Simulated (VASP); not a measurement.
Here is a VASP 6.6.1 calculation.

The input POSCAR:

```
B3Pb
1.0
    3.6626182984      0.0000000000      0.0000000000
    0.0000000000      3.6626182984      0.0000000000
    0.0000000000      0.0000000000      3.6626182984
B Pb
3 1
Direct
    0.0000000000      0.5000000000      0.5000000000
    0.5000000000      0.0000000000      0.5000000000
    0.5000000000      0.5000000000      0.0000000000
    0.0000000000      0.0000000000      0.0000000000
```

Contents of INCAR.step1:

```
PREC     = Accurate       # precision mode
ENCUT    = 520            # plane-wave cutoff, eV
ISMEAR   = 0              # smearing method
SIGMA    = 0.1            # smearing width, eV
LREAL    = False          # projectors in reciprocal space
LASPH    = True           # aspherical terms in the spheres
NELM     = 100            # most SCF steps
NBANDS   = 20             # bands
GGA      = PE             # functional
ALGO     = Normal         # electronic algorithm
EDIFF    = 1E-4           # SCF threshold, eV
LWAVE    = True           # write WAVECAR
LCHARG   = False          # write CHGCAR
```

The input INCAR.step2:

```
PREC     = Accurate       # precision mode
ENCUT    = 520            # plane-wave cutoff, eV
EDIFF    = 1E-6           # SCF threshold, eV
ISMEAR   = 0              # smearing method
SIGMA    = 0.1            # smearing width, eV
LREAL    = False          # projectors in reciprocal space
LASPH    = True           # aspherical terms in the spheres
NELM     = 100            # most SCF steps
ALGO     = Normal         # electronic algorithm
ISIF     = 2              # what is computed and relaxed
LWAVE    = False          # write WAVECAR
LCHARG   = True           # write CHGCAR
METAGGA  = R2SCAN         # meta-GGA
LMIXTAU  = True         
LELF     = True           # ELF
LVHAR    = True         
NBANDS   = 20             # bands
ISTART   = 1
```

The input KPOINTS:

```
Automatic mesh
0
Gamma
  6 6 6
```

Potentials or basis: VASP PAW PBE potentials, release 64 (B, Pb_d).

Launch:

```bash
$ cat potpaw_PBE.64/B/POTCAR potpaw_PBE.64/Pb_d/POTCAR > POTCAR
$ cp INCAR.step1 INCAR
$ mpirun -np 1 vasp_std > vasp.out
$ cp INCAR.step2 INCAR
$ mpirun -np 1 vasp_std > vasp.out
```

(1) Estimate the pressure.

(2) Predict the band gap on the k mesh.

## Answers

(1) 9.4 GPa.

(2) zero (an odd number of electrons rules out a gap without spin polarisation).

Caveat: the cell stands under pressure; the PAW data sets were made with another functional, which shifts forces and pressure a little; spin-orbit coupling is left out, which moves the levels of the heavy elements; an odd number of electrons without spin polarisation forces a metal; a magnetic or distorted state may lie lower.

Time and hardware: the r2SCAN single point behind this (4 atoms in its input) took 90 s (wall time) on one MPI rank of virtual AMD Turin. The host was shared with other jobs.
